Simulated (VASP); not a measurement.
# BN (P6_3/mmc) in VASP: notebook, part 2 of 2

VASP 6.6.1. Earlier steps stand in the parts before.

### 3 Single point, PBE0

Input file POSCAR:

```
BN
1.0
    2.5005825875      0.0000000000      0.0000000000
   -1.2502912938      2.1655680450      0.0000000000
    0.0000000000      0.0000000000      6.5236359444
B N
2 2
Direct
    0.3333333333      0.6666666667      0.2500000000
    0.6666666667      0.3333333333      0.7500000000
    0.3333333333      0.6666666667      0.7500000000
    0.6666666667      0.3333333333      0.2500000000
```

Input file INCAR.step1:

```
ALGO     = Normal         # electronic algorithm
EDIFF    = 1E-5           # SCF threshold, eV
ENCUT    = 520            # plane-wave cutoff, eV
GGA      = PE             # functional
ISIF     = 2              # what is computed and relaxed
ISMEAR   = 0              # smearing method
KPAR     = 2            
LASPH    = T              # aspherical terms in the spheres
LREAL    = F              # projectors in reciprocal space
LWAVE    = T              # write WAVECAR
NBANDS   = 16             # bands
NELM     = 100            # most SCF steps
PREC     = Accurate       # precision mode
SIGMA    = 0.01           # smearing width, eV
```

Input file INCAR.step2:

```
AEXX     = 0.25           # exact-exchange fraction
ALGO     = Normal         # electronic algorithm
EDIFF    = 1E-6           # SCF threshold, eV
ENCUT    = 520            # plane-wave cutoff, eV
GGA      = PE             # functional
ISIF     = 2              # what is computed and relaxed
ISMEAR   = 0              # smearing method
ISTART   = 1            
KPAR     = 2            
LASPH    = T              # aspherical terms in the spheres
LCHARG   = T              # write CHGCAR
LHFCALC  = T              # exact exchange
LREAL    = F              # projectors in reciprocal space
LVHAR    = T            
LWAVE    = F              # write WAVECAR
NBANDS   = 16             # bands
NELM     = 100            # most SCF steps
PREC     = Accurate       # precision mode
PRECFOCK = Normal       
SIGMA    = 0.01           # smearing width, eV
```

Input file KPOINTS:

```
k-points
0
Gamma
  9 9 4
```

Potentials or basis: VASP PAW PBE potentials, release 64 (B, N).

The run is started by

```sh
$ cat potpaw_PBE.64/B/POTCAR potpaw_PBE.64/N/POTCAR > POTCAR
$ cp INCAR.step1 INCAR
$ mpirun -np 2 vasp_std > vasp.out
$ cp INCAR.step2 INCAR
$ mpirun -np 2 vasp_std > vasp.out
```

OUTCAR:

```text
AEXX = 0.25
   EDIFF = 1E-6
   ENCUT = 520
   GGA = PE
   ISIF = 2
   ISMEAR = 0
   ISTART = 1
   LASPH = T
   LHFCALC = T
   LREAL = F
   NELM = 100
   PREC = Accurate
   PRECFOCK = Normal

 ion  position               nearest neighbor table
   1  0.333  0.667  0.250-   4 1.44   4 1.44   4 1.44
   2  0.667  0.333  0.750-   3 1.44   3 1.44   3 1.44
   3  0.333  0.667  0.750-   2 1.44   2 1.44   2 1.44
   4  0.667  0.333  0.250-   1 1.44   1 1.44   1 1.44

  LATTYP: Found a hexagonal cell.
 ALAT       =     2.5005825875
 C/A-ratio  =     2.6088464252

  Lattice vectors:

 A1 = (   2.5005825875,   0.0000000000,   0.0000000000)
 A2 = (  -1.2502912938,   2.1655680450,   0.0000000000)
 A3 = (   0.0000000000,   0.0000000000,   6.5236359444)

Analysis of symmetry for initial positions (statically):
=====================================================================
 Subroutine PRICEL returns:
 Original cell was already a primitive cell.

 Routine SETGRP: Setting up the symmetry group for a
 hexagonal supercell.

 Subroutine GETGRP returns: Found 24 space group operations
 (whereof 12 operations were pure point group operations)
 out of a pool of 24 trial point group operations.

The static configuration has the point symmetry D_3d.
 The point group associated with its full space group is D_6h.

Analysis of symmetry for dynamics (positions and initial velocities):
=====================================================================
 Subroutine PRICEL returns:
 Original cell was already a primitive cell.

 Routine SETGRP: Setting up the symmetry group for a
 hexagonal supercell.

 Subroutine GETGRP returns: Found 24 space group operations
 (whereof 12 operations were pure point group operations)
 out of a pool of 24 trial point group operations.

The dynamic configuration has the point symmetry D_3d.
 The point group associated with its full space group is D_6h.

 Subroutine INISYM returns: Found 24 space group operations
 (whereof 12 operations are pure point group operations),
 and found     1 'primitive' translations

----------------------------------------------------------------------------------------

                                     Primitive cell

  volume of cell :      35.3267

  direct lattice vectors                    reciprocal lattice vectors
     2.500582587  0.000000000  0.000000000     0.399906808  0.230886303  0.000000000
    -1.250291294  2.165568045  0.000000000     0.000000000  0.461772606  0.000000000
     0.000000000  0.000000000  6.523635944     0.000000000  0.000000000  0.153288750

  length of vectors
     2.500582587  2.500582587  6.523635944     0.461772606  0.461772606  0.153288750

  position of ions in fractional coordinates (direct lattice)
     0.333333333  0.666666667  0.250000000
     0.666666667  0.333333333  0.750000000
     0.333333333  0.666666667  0.750000000
     0.666666667  0.333333333  0.250000000

[... 39 lines left out ...]
  0.444444 -0.000000  0.000000      6.000000
  0.111111  0.111111  0.000000      6.000000
[... 16 lines left out ...]
  0.333333  0.222222  0.250000     24.000000
  0.333333  0.333333  0.250000      4.000000
 [... further k-points ...]
   k-points           NKPTS =     36   k-points in BZ     NKDIM =    324   number of bands    NBANDS=     16
   number of dos      NEDOS =    301   number of ions     NIONS =      4
   total plane-waves  NPLWV =  20000
   dimension x,y,z NGX =    20 NGY =   20 NGZ =   50
   dimension x,y,z NGXF=    40 NGYF=   40 NGZF=  100
   ions per type =               2   2
   NGX,Y,Z   is equivalent  to a cutoff of  13.30, 13.30, 12.74 a.u.
   NGXF,Y,Z  is equivalent  to a cutoff of  26.59, 26.59, 25.48 a.u.
 SYSTEM =  unknown system
   PREC   = accura    normal or accurate (medium, high low for compatibility)
   ISTART =      1    job   : 0-new  1-cont  2-samecut
   ICHARG =      0    charge: 1-file 2-atom 10-const
   ISPIN  =      1    spin polarized calculation?
   LNONCOLLINEAR =      F non collinear calculations
   LSORBIT =      F    spin-orbit coupling
   LASPH  =      T    aspherical Exc in radial PAW
   ENCUT  =  520.0 eV  38.22 Ry    6.18 a.u.   4.65  4.65 12.13*2*pi/ulx,y,z
   NELM   =    100;   NELMIN=  2; NELMDL=  0     # of ELM steps
   EDIFF  = 0.1E-05   stopping-criterion for ELM
   LREAL  =      F    real-space projection
   EDIFFG = 0.1E-04   stopping-criterion for IOM
   NSW    =      0    number of steps for IOM
   IBRION =     -1    ionic relax: 0-MD 1-quasi-New 2-CG
   NFREE  =      0    steps in history (QN), initial steepest desc. (CG)
   ISIF   =      2    stress and relaxation
   ISYM   =      3    0-nonsym 1-usesym 2-fastsym
   POTIM  = 0.5000    time-step for ionic-motion
   TEBEG  =    0.0;   TEEND  =   0.0 temperature during run
   PSTRESS=    0.0 pullay stress
   NELECT =      16.0000    total number of electrons
   NUPDOWN=      -1.0000    fix difference up-down
   EMIN   =  10.00;   EMAX   =-10.00  energy-range for DOS
   EFERMI =   0.00;   METHOD = LEGACY
   ISMEAR =     0;   SIGMA  =   0.01  broadening in eV -4-tet -1-fermi 0-gaus
   EFERMI_NEDOS =   21; number of points for ismear=-14 and -15
   IALGO  =     38    algorithm
   IMIX   =      1    mixing-type and parameters
     AMIX     =   0.40;   BMIX     =  1.00
     AMIX_MAG =   1.60;   BMIX_MAG =  1.00
  volume/ion in A,a.u.               =       8.83        59.60
  Fermi-wavevector in a.u.,A,eV,Ry     =   1.257228  2.375816 21.505658  1.580621
  Thomas-Fermi vector in A             =   2.390897
   LORBIT       =      0    0 simple, 1 ext, 2 COOP (PROOUT), +10 PAW based schemes
   GGA     = PE    functional components
   LHFCALC =     T    Hartree Fock is set to
   PRECFOCK=normal    Normal, Fast or Accurate (Low or Medium for compatibility)
   ENCUT4O =  -1.0   cutoff for four orbital integrals eV
   NKREDX  =     1    reduce k-point grid by
   NKREDY  =     1    reduce k-point grid by
   NKREDZ  =     1    reduce k-point grid by
   AEXX    =    0.2500 exact exchange contribution
   HFSCREEN=    0.0000 screening length (either q_TF or 0.3 A-1)
   HFSCREENC=   0.0000 screening length for correlation (either q_TF or 0.3 A-1)
   ENCUTFOCK=  -1.0 apply spherical cutoff to Coloumb kernel
   IVDW    =     0    specifies the selected vdW correction
   LEPSILON=     F    determine dielectric tensor
   LRPA    =     F    only Hartree local field effects (RPA)
 non-spin polarized calculation
 Gauss-broadening in eV      SIGMA  =   0.01
  energy-cutoff  :      520.00
  volume of cell :       35.33
 maximum number of plane-waves:       973
 NGX is ok and might be reduce to    20

 number of electron      15.9999997 magnetization

 Free energy of the ion-electron system (eV)
  ---------------------------------------------------
  ext. energy  EPLUGINS =         0.00000000
  ---------------------------------------------------
  free energy    TOTEN  =       -42.67322891 eV

  energy without entropy =      -42.67322891  energy(sigma->0) =      -42.67322891

 E-fermi :   1.2865     XC(G=0):  -8.0355

 val. band max:        1.2273445835   @ k =   0.3333   0.3333   0.5000
 cond. band min:       7.6988794381   @ k =   0.4444   0.1111   0.0000
 fundamental gap:      6.4715348546
 Fermi energy:         1.2865416512

 k-point     1 :       0.0000    0.0000    0.0000
  band No.  band energies     occupation
      1     -18.4510      2.00000
      2     -18.0944      2.00000
      3      -5.7134      2.00000
      4      -3.1853      2.00000
      5      -0.3502      2.00000
      6      -0.3502      2.00000
[... 433 lines left out ...]
      3      -7.5337      2.00000
      4      -7.3948      2.00000
      5      -6.7574      2.00000
      6      -6.7574      2.00000
[... 8 lines left out ...]
     15      21.0187      0.00000
     16      21.8420      0.00000

 [... further k-points ...]

------------------------ aborting loop because EDIFF is reached ----------------------------------------

  FORCE on cell =-STRESS in cart. coord.  units (eV):
  Direction    XX          YY          ZZ          XY          YZ          ZX
  --------------------------------------------------------------------------------------
  -------------------------------------------------------------------------------------
  Total       -0.3977847     -0.3977847      0.5804429      0.0000000      0.0000000      0.0000000
  in kB      -18.0408049    -18.0408049     26.3249358      0.0000000      0.0000000      0.0000000
  external PRESSURE =      -3.2522246 kB  Pullay stress =       0.0000000 kB

 VOLUME and BASIS-vectors are now :
 -----------------------------------------------------------------------------
  energy-cutoff  :      520.00
  volume of cell :       35.33
      direct lattice vectors                 reciprocal lattice vectors
     2.500582587  0.000000000  0.000000000     0.399906808  0.230886303  0.000000000
    -1.250291294  2.165568045  0.000000000     0.000000000  0.461772606  0.000000000
     0.000000000  0.000000000  6.523635944     0.000000000  0.000000000  0.153288750

 POSITION                                       TOTAL-FORCE (eV/Angst)
 -----------------------------------------------------------------------------------
     -0.00000      1.44371      1.63091        -0.000000      0.000000     -0.000000
      1.25029      0.72186      4.89273         0.000000      0.000000      0.000000
     -0.00000      1.44371      4.89273        -0.000000     -0.000000      0.000000
      1.25029      0.72186      1.63091         0.000000     -0.000000     -0.000000
 -----------------------------------------------------------------------------------
    total drift:                                0.000000      0.000000     -0.000000

  FREE ENERGIE OF THE ION-ELECTRON SYSTEM (eV)
  ---------------------------------------------------
  free  energy   TOTEN  =       -42.6732289053 eV

  energy  without entropy=      -42.6732289053  energy(sigma->0) =      -42.67322891
```

Run time: 15 min. Hardware: 2 MPI ranks of Intel Xeon 6975P-C (Granite Rapids), shared host; peak memory 0.17 GiB.

What came out:

```yaml
Free_energy: -42.6732 eV
Pressure: -0.3 GPa
Band_gap_on_the_k_mesh: 6.47 eV (least direct gap 6.77 eV)
```

Levels at points of the mesh, in eV from the valence-band top:
```
           k point  band 6  band 7  band 8  band 9  band 10  band 11
(0.00, 0.00, 0.00)   -1.58   -1.53   -1.53    7.29    13.07    14.10
(0.00, 0.00, 0.50)   -1.55   -1.55   -1.55    9.98     9.98    14.18
```

Caveat: the PAW data sets were made with another functional, which shifts forces and pressure a little; this functional lacks dispersion, which binds layers or chains, so the pressure and a relaxed spacing across them are unreliable.
